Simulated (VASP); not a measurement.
YN: single point with HSE06

YN:

```
CELL_PARAMETERS angstrom
0.00000 2.35331 2.44805
2.35331 0.00000 2.44805
2.35331 2.35331 0.00000
ATOMIC_POSITIONS crystal
Y 0.00000 0.00000 0.00000
N 0.50000 0.50000 0.50000
```

This cell differs from its parent crystal: biaxial xy strain -3.9%.

```
Program                            : VASP 6.6.1
Task                               : single point
Functional                         : HSE06
Potentials or basis                : VASP PAW PBE potentials, release 64 (Y_sv, N)
Cutoff                             : 520 eV
k mesh                             : 6 × 6 × 6
Occupations                        : fermi-dirac, width 0.02 eV
Spin                               : no spin polarisation
Dipole correction                  : no
Grid for exact exchange (PRECFOCK) : Normal
Further INCAR settings             : ALGO = Normal; EDIFF = 1e-06; NBANDS = 15
Share of exact exchange            : 0.25
Screening parameter                : 0.2079 1/Å
```

- Pressure: 14.3 GPa
- Band gap on the k mesh: 0.85 eV (least direct gap 1.23 eV)

Stress tensor (GPa, compression positive):
```
18.68  0.00  0.00
 0.00 18.68  0.00
 0.00  0.00  5.54
```

Levels at points of the mesh, in eV from the valence-band top:
```csv
k point,band 6,band 7,band 8,band 9,band 10,band 11
"(0.00, 0.00, 0.00)",-0.16,0.00,0.00,4.11,4.52,4.52
"(0.50, 0.00, 0.00)",-4.80,-2.76,-2.76,7.53,8.19,8.23
"(0.50, 0.50, 0.00)",-1.90,-0.35,-0.35,0.97,8.64,9.40
"(0.50, 0.00, 0.50)",-1.52,-0.58,-0.38,0.85,8.45,9.67
```

Wall time 42 min on 1 thread of AMD EPYC 9R45 96-Core Processor (Zen 5) (shared host), peak memory 0.26 GiB.

Caveat: the cell differs from its parent crystal (biaxial xy strain -3.9%); the cell stands under pressure; the PAW data sets were made with another functional, which shifts forces and pressure a little. A k mesh can miss the band edges.
